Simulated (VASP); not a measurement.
# Cr (Im-3m) in VASP: a series of runs

Runs on Cr. Level: PBE. Tasks: relaxation of cell and atoms, single point.

Everything below comes from runs of VASP 6.6.1. Logs are shortened: lines on timing, memory, paths and dates and some standing lists are left out, and cuts for length are marked.

## 1. The cell of the first run

Symmetry: Im-3m, No. 229, cubic system. Conventional cell: a = 2.849 Å, b = 2.849 Å, c = 2.849 Å, α = 90.00°, β = 90.00°, γ = 90.00°. Cr (site symmetry m-3m) has 14 Cr at 2.47 to 2.85 Å within 3.3 Å.

## 2. Relaxation of cell and atoms, PBE

INCAR

```
ALGO = Normal
EDIFF = 1E-7
EDIFFG = -0.002
ENCUT = 500
GGA = PE
GGA_COMPAT = False
IBRION = 2
ISIF = 3
ISMEAR = 0
LASPH = True
LCHARG = False
LREAL = False
LWAVE = False
NELM = 120
NELMIN = 4
NSW = 100
PREC = Accurate
SIGMA = 0.1
```

KPOINTS

```
k-points
0
Gamma
  20 20 20
```

POSCAR

```
Cr
1.0
   -1.4244740851      1.4244740851      1.4244740851
    1.4244740851     -1.4244740851      1.4244740851
    1.4244740851      1.4244740851     -1.4244740851
Cr
1
Direct
    0.0000000000      0.0000000000      0.0000000000
```

Potentials or basis: VASP PAW PBE potentials, release 64 (Cr_pv).

Started as:

```
> cat potpaw_PBE.64/Cr_pv/POTCAR > POTCAR
> mpirun -np 1 vasp_std > vasp.out
```

OUTCAR:

```text
EDIFF = 1E-7
   EDIFFG = -0.002
   ENCUT = 500
   GGA = PE
   IBRION = 2
   ISIF = 3
   ISMEAR = 0
   LASPH = True
   LREAL = False
   NELM = 120
   NELMIN = 4
   NSW = 100
   PREC = Accurate

 ion  position               nearest neighbor table
   1  0.000  0.000  0.000-

  LATTYP: Found a body centered cubic cell.
 ALAT       =     2.8489481702

  Lattice vectors:

 A1 = (  -1.4244740851,   1.4244740851,   1.4244740851)
 A2 = (   1.4244740851,  -1.4244740851,   1.4244740851)
 A3 = (   1.4244740851,   1.4244740851,  -1.4244740851)

Analysis of symmetry for initial positions (statically):
=====================================================================
 Subroutine PRICEL returns:
 Original cell was already a primitive cell.

 Routine SETGRP: Setting up the symmetry group for a
 body centered cubic supercell.

 Subroutine GETGRP returns: Found 48 space group operations
 (whereof 48 operations were pure point group operations)
 out of a pool of 48 trial point group operations.

The static configuration has the point symmetry O_h .

Analysis of symmetry for dynamics (positions and initial velocities):
=====================================================================
 Subroutine PRICEL returns:
 Original cell was already a primitive cell.

 Routine SETGRP: Setting up the symmetry group for a
 body centered cubic supercell.

 Subroutine GETGRP returns: Found 48 space group operations
 (whereof 48 operations were pure point group operations)
 out of a pool of 48 trial point group operations.

The dynamic configuration has the point symmetry O_h .

 Subroutine INISYM returns: Found 48 space group operations
 (whereof 48 operations are pure point group operations),
 and found     1 'primitive' translations

----------------------------------------------------------------------------------------

                                     Primitive cell

  volume of cell :      11.5618

  direct lattice vectors                    reciprocal lattice vectors
    -1.424474085  1.424474085  1.424474085     0.000000000  0.351006737  0.351006737
     1.424474085 -1.424474085  1.424474085     0.351006737  0.000000000  0.351006737
     1.424474085  1.424474085 -1.424474085     0.351006737  0.351006737  0.000000000

  length of vectors
     2.467261489  2.467261489  2.467261489     0.496398487  0.496398487  0.496398487

  position of ions in fractional coordinates (direct lattice)
     0.000000000  0.000000000  0.000000000

  ion indices of the primitive-cell ions
   primitive index   ion index
                 1           1

----------------------------------------------------------------------------------------

 KPOINTS: k-points

Automatic generation of k-mesh.
 Grid dimensions read from file:
 generate k-points for:   20   20   20

 Generating k-lattice:

  Cartesian coordinates                     Fractional coordinates (reciprocal lattice)
     0.000000000  0.017550337  0.017550337     0.050000000  0.000000000  0.000000000
     0.017550337  0.000000000  0.017550337     0.000000000  0.050000000  0.000000000
     0.017550337  0.017550337  0.000000000     0.000000000  0.000000000  0.050000000

  Length of vectors
     0.024819924  0.024819924  0.024819924

  Shift w.r.t. Gamma in fractional coordinates (k-lattice)
     0.000000000  0.000000000  0.000000000

 Subroutine IBZKPT returns following result:
 ===========================================

 Found    256 irreducible k-points:

 Following reciprocal coordinates:
            Coordinates               Weight
  0.000000  0.000000  0.000000      1.000000
  0.050000  0.000000  0.000000     12.000000
  0.100000  0.000000  0.000000     12.000000
  0.150000  0.000000  0.000000     12.000000
  0.200000  0.000000  0.000000     12.000000
  0.250000  0.000000  0.000000     12.000000
[... 16 lines left out ...]
  0.200000  0.100000  0.000000     48.000000
  0.250000  0.100000  0.000000     48.000000
 [... further k-points ...]
   k-points           NKPTS =    256   k-points in BZ     NKDIM =    256   number of bands    NBANDS=     10
   number of dos      NEDOS =    301   number of ions     NIONS =      1
   total plane-waves  NPLWV =   5832
   dimension x,y,z NGX =    18 NGY =   18 NGZ =   18
   dimension x,y,z NGXF=    36 NGYF=   36 NGZF=   36
   ions per type =               1
   NGX,Y,Z   is equivalent  to a cutoff of  12.13, 12.13, 12.13 a.u.
   NGXF,Y,Z  is equivalent  to a cutoff of  24.26, 24.26, 24.26 a.u.
 SYSTEM =  unknown system
   PREC   = accura    normal or accurate (medium, high low for compatibility)
   ISTART =      0    job   : 0-new  1-cont  2-samecut
   ICHARG =      2    charge: 1-file 2-atom 10-const
   ISPIN  =      1    spin polarized calculation?
   LNONCOLLINEAR =      F non collinear calculations
   LSORBIT =      F    spin-orbit coupling
   LASPH  =      T    aspherical Exc in radial PAW
   ENCUT  =  500.0 eV  36.75 Ry    6.06 a.u.   4.50  4.50  4.50*2*pi/ulx,y,z
   NELM   =    120;   NELMIN=  4; NELMDL= -5     # of ELM steps
   EDIFF  = 0.1E-06   stopping-criterion for ELM
   LREAL  =      F    real-space projection
   EDIFFG = -.2E-02   stopping-criterion for IOM
   NSW    =    100    number of steps for IOM
   IBRION =      2    ionic relax: 0-MD 1-quasi-New 2-CG
   NFREE  =      1    steps in history (QN), initial steepest desc. (CG)
   ISIF   =      3    stress and relaxation
   ISYM   =      2    0-nonsym 1-usesym 2-fastsym
   POTIM  = 0.5000    time-step for ionic-motion
   TEBEG  =    0.0;   TEEND  =   0.0 temperature during run
   PSTRESS=    0.0 pullay stress
   NELECT =      12.0000    total number of electrons
   NUPDOWN=      -1.0000    fix difference up-down
   EMIN   =  10.00;   EMAX   =-10.00  energy-range for DOS
   EFERMI =   0.00;   METHOD = LEGACY
   ISMEAR =     0;   SIGMA  =   0.10  broadening in eV -4-tet -1-fermi 0-gaus
   EFERMI_NEDOS =   21; number of points for ismear=-14 and -15
   IALGO  =     38    algorithm
   IMIX   =      4    mixing-type and parameters
     AMIX     =   0.40;   BMIX     =  1.00
     AMIX_MAG =   1.60;   BMIX_MAG =  1.00
  volume/ion in A,a.u.               =      11.56        78.02
  Fermi-wavevector in a.u.,A,eV,Ry     =   1.657527  3.132272 37.380603  2.747397
  Thomas-Fermi vector in A             =   2.745265
   LORBIT       =      0    0 simple, 1 ext, 2 COOP (PROOUT), +10 PAW based schemes
   GGA     = PE    functional components
   LHFCALC =     F    Hartree Fock is set to
   AEXX    =    0.0000 exact exchange contribution
   IVDW    =     0    specifies the selected vdW correction
   LEPSILON=     F    determine dielectric tensor
   LRPA    =     F    only Hartree local field effects (RPA)
 conjugate gradient relaxation of ions
 non-spin polarized calculation
 Gauss-broadening in eV      SIGMA  =   0.10
  energy-cutoff  :      500.00
  volume of cell :       11.56
 maximum number of plane-waves:       321
 NGX is ok and might be reduce to    18

--------------------------------------- Ionic step        1  -------------------------------------------

 number of electron      11.9999993 magnetization

 Free energy of the ion-electron system (eV)
  ---------------------------------------------------
  ext. energy  EPLUGINS =         0.00000000
  ---------------------------------------------------
  free energy    TOTEN  =        -9.51849937 eV

  energy without entropy =       -9.51505267  energy(sigma->0) =       -9.51677602

------------------------ aborting loop because EDIFF is reached ----------------------------------------

  FORCE on cell =-STRESS in cart. coord.  units (eV):
  Direction    XX          YY          ZZ          XY          YZ          ZX
  --------------------------------------------------------------------------------------
  -------------------------------------------------------------------------------------
  Total       -0.0701840     -0.0701840     -0.0701840      0.0000000     -0.0000000      0.0000000
  in kB       -9.7257936     -9.7257936     -9.7257936      0.0000000     -0.0000000      0.0000000
  external PRESSURE =      -9.7257936 kB  Pullay stress =       0.0000000 kB

 VOLUME and BASIS-vectors are now :
 -----------------------------------------------------------------------------
  energy-cutoff  :      500.00
  volume of cell :       11.56
      direct lattice vectors                 reciprocal lattice vectors
    -1.424474085  1.424474085  1.424474085     0.000000000  0.351006737  0.351006737
     1.424474085 -1.424474085  1.424474085     0.351006737  0.000000000  0.351006737
     1.424474085  1.424474085 -1.424474085     0.351006737  0.351006737  0.000000000
[... 36 lines left out ...]
 POSITION                                       TOTAL-FORCE (eV/Angst)
 -----------------------------------------------------------------------------------
      0.00000      0.00000      0.00000         0.000000     -0.000000      0.000000
 -----------------------------------------------------------------------------------
    total drift:                                0.000000     -0.000000     -0.000000

  FREE ENERGIE OF THE ION-ELECTRON SYSTEM (eV)
  ---------------------------------------------------
  free  energy   TOTEN  =        -9.5182294188 eV

  energy  without entropy=       -9.5148352130  energy(sigma->0) =       -9.51653232

--------------------------------------- Ionic step        3  -------------------------------------------

 number of electron      11.9999996 magnetization

 Free energy of the ion-electron system (eV)
  ---------------------------------------------------
  ext. energy  EPLUGINS =         0.00000000
  ---------------------------------------------------
  free energy    TOTEN  =        -9.51862798 eV

  energy without entropy =       -9.51520051  energy(sigma->0) =       -9.51691425

 E-fermi :  11.0302     XC(G=0): -13.6896

 val. band max:       11.0258909409   @ k =   0.4500   0.1000   0.0000
 cond. band min:      11.0390965701   @ k =  -0.1500   0.2000   0.1000
 fundamental gap:      0.0132056292
 Fermi energy:        11.0301542296

 k-point     1 :       0.0000    0.0000    0.0000
  band No.  band energies     occupation
      1     -31.7107      2.00000
      2     -31.7107      2.00000
      3     -31.7107      2.00000
      4       3.1448      2.00000
      5      10.0974      2.00000
      6      10.0974      2.00000
      7      10.0974      2.00000
      8      12.1583      0.00000
      9      12.1583      0.00000
     10      18.1221      0.00000

 k-point     2 :       0.0500    0.0000    0.0000
  band No.  band energies     occupation
      1     -31.7344      2.00000
      2     -31.7180      2.00000
      3     -31.7109      2.00000
      4       3.2553      2.00000
      5      10.0544      2.00000
      6      10.0907      2.00000
      7      10.1722      2.00000
      8      12.1092      0.00000
      9      12.1613      0.00000
     10      18.1221      0.00000
[... 274 lines left out ...]
 k-point    24 :       0.2500    0.1000    0.0000
  band No.  band energies     occupation
      1     -32.3340      2.00000
      2     -31.9116      2.00000
      3     -31.7457      2.00000
      4       6.3385      2.00000
      5       9.0452      2.00000
      6       9.5689      2.00000
      7      11.7810      0.00000
      8      12.4380      0.00000
      9      12.7754      0.00000
     10      18.1210      0.00000

 [... further k-points ...]

------------------------ aborting loop because EDIFF is reached ----------------------------------------

  FORCE on cell =-STRESS in cart. coord.  units (eV):
  Direction    XX          YY          ZZ          XY          YZ          ZX
  --------------------------------------------------------------------------------------
  -------------------------------------------------------------------------------------
  Total        0.0004395      0.0004395      0.0004395      0.0000000      0.0000000     -0.0000000
  in kB        0.0611227      0.0611227      0.0611227      0.0000000      0.0000000     -0.0000000
  external PRESSURE =       0.0611227 kB  Pullay stress =       0.0000000 kB

 VOLUME and BASIS-vectors are now :
 -----------------------------------------------------------------------------
  energy-cutoff  :      500.00
  volume of cell :       11.52
      direct lattice vectors                 reciprocal lattice vectors
    -1.422726038  1.422726038  1.422726038     0.000000000  0.351438005  0.351438005
     1.422726038 -1.422726038  1.422726038     0.351438005  0.000000000  0.351438005
     1.422726038  1.422726038 -1.422726038     0.351438005  0.351438005  0.000000000

 POSITION                                       TOTAL-FORCE (eV/Angst)
 -----------------------------------------------------------------------------------
      0.00000      0.00000      0.00000         0.000000     -0.000000      0.000000
 -----------------------------------------------------------------------------------
    total drift:                                0.000000      0.000000      0.000000

  FREE ENERGIE OF THE ION-ELECTRON SYSTEM (eV)
  ---------------------------------------------------
  free  energy   TOTEN  =        -9.5186279821 eV

  energy  without entropy=       -9.5152005109  energy(sigma->0) =       -9.51691425

 reached required accuracy - stopping structural energy minimisation
```

Wall time 36 s (1 thread of Intel Xeon 8481C, shared host); peak memory 0.15 GiB.

What came out:

```
Free energy                           : -9.5186 eV
Relaxed volume                        : 11.52 Å³/atom
Relaxed cell                          : a = 2.464 Å, b = 2.464 Å, c = 2.464 Å, α = 109.47°, β = 109.47°, γ = 109.47°
Space group after relaxing (to 0.1 Å) : Im-3m (No. 229)
Energy gained by relaxing             : 0.1 meV/atom
Ionic steps                           : 3
Pressure after relaxing               : 0.0 GPa
Band gap on the k mesh                : zero (bands 6 and 7 overlap by 3.37 eV)
```

The path:
| step | energy change (eV) | largest force (eV/Å) | pressure (GPa) | volume (Å³) |
| --- | --- | --- | --- | --- |
| 1 | 0.0000 | 0.0000 | -0.97 | 11.56 |
| 2 | 0.0003 | 0.0000 | 1.73 | 11.44 |
| 3 | -0.0001 | 0.0000 | 0.01 | 11.52 |

Final structure:
```
Cr
1.0
    -1.42273    1.42273    1.42273
     1.42273   -1.42273    1.42273
     1.42273    1.42273   -1.42273
Cr
1
Direct
  0.00000 0.00000 0.00000
```

Caveat: the run has no spin polarisation. Spin polarisation is off, so any magnetic state and its effect on volume and gap are missing.

## 3. Single point, PBE

INCAR

```
SYSTEM = Cr
PREC = Accurate
ENCUT = 500
EDIFF = 1E-6
ISMEAR = 0
SIGMA = 0.1
LREAL = .False.
LASPH = .True.
NELM = 120
ALGO = Normal
ISIF = 2
LWAVE = .False.
LCHARG = .False.
GGA = PE
NBANDS = 12
GGA_COMPAT = .False.
```

KPOINTS

```
regular mesh
0
Gamma
  10 10 10
  0 0 0
```

POSCAR is that of step 2.

Potentials or basis: VASP PAW PBE potentials, release 64 (Cr_pv).

Started as:

```
> cat potpaw_PBE.64/Cr_pv/POTCAR > POTCAR
> mpirun -np 1 vasp_std > vasp.out
```

Run time: 5.3 s. Hardware: 1 thread of Intel Xeon 8481C, shared host; peak memory 0.12 GiB.

It converged, with:

- Free energy: -9.5088 eV
- Pressure: -0.5 GPa
- Band gap on the k mesh: zero (bands 6 and 7 overlap by 3.34 eV)

Levels at points of the mesh, in eV from the Fermi level:
```
           k point  band 3  band 4  band 5  band 6  band 7  band 8  band 9  band 10
(0.00, 0.00, 0.00)  -42.79   -7.89   -0.96   -0.96   -0.96    1.09    1.09     7.04
(0.50, 0.00, 0.00)  -42.79   -4.47   -2.50    1.08    1.09    1.42    2.77     7.03
(0.50, 0.50, 0.50)  -43.41   -4.35   -4.35    2.38    2.38    2.38    7.03    10.57
```

Caveat: an empty level that is flat over the whole mesh can mark a ghost state of the potentials, or a narrow d or f band; the run has no spin polarisation. Spin polarisation is off, so any magnetic state and its effect on volume and gap are missing.

The gap in the log of VASP goes by the Fermi energy; the results here count the filled bands.